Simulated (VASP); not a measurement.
Set up this calculation in VASP 6.6.1, as the native input.

- Task: relaxation of cell and atoms
- Functional: PBEsol
- Potentials or basis: VASP PAW PBE potentials, release 64 (K_sv)
- Cutoff: 600 eV
- k mesh: 6 × 6 × 4
- Occupations: gaussian, width 0.1 eV
- Spin: no spin polarisation
- Dipole correction: no
- Further INCAR settings: ALGO = Normal; EDIFF = 1e-06; IBRION = 2; EDIFFG = -0.05; NSW = 80; ISIF = 3

The structure of K lies in POSCAR:

```
K
1.0
    3.3972737333      0.0000000000      0.0000000000
   -1.6986368667      2.9421253566      0.0000000000
    0.0000000000      0.0000000000      5.5482846015
K
2
Direct
    0.3333333333      0.6666666667      0.2500000000
    0.6666666667      0.3333333333      0.7500000000
```

This isn't the form of K at room conditions, which is bcc.

The input as run:

INCAR

```
PREC = Accurate ; ENCUT = 600
EDIFF = 1E-6 ; ISMEAR = 0
SIGMA = 0.1 ; LREAL = False
LASPH = True ; NELM = 80
ALGO = Normal ; ISIF = 3
LWAVE = False ; LCHARG = False
GGA = PS ; IBRION = 2
NSW = 80 ; EDIFFG = -0.05
```

KPOINTS

```
regular mesh
0
Gamma
  6 6 4
```

Potentials or basis: VASP PAW PBE potentials, release 64 (K_sv).

Launch:

```sh
$ cat potpaw_PBE.64/K_sv/POTCAR > POTCAR
$ mpirun -np 1 vasp_std > vasp.out
```

Results of the run:

- Relaxed volume: 70.38 Å³/atom
- Relaxed cell: a = 4.664 Å, b = 4.664 Å, c = 7.472 Å, α = 90.00°, β = 90.00°, γ = 120.00°
- Space group after relaxing (to 0.1 Å): P6_3/mmc (No. 194)
- Energy gained by relaxing: 1229.2 meV/atom
- Ionic steps: 8
- Pressure after relaxing: 0.0 GPa
- Band gap on the k mesh: zero (bands 9 and 10 overlap by 2.66 eV)

Caveat: the volume moved by over 15 % at a fixed basis, so the end points are rough; the PAW data sets were made with another functional, which shifts forces and pressure a little.

Wall time 72 s on 1 thread of Intel(R) Xeon(R) 6975P-C (Granite Rapids) (shared host), peak memory 0.19 GiB.
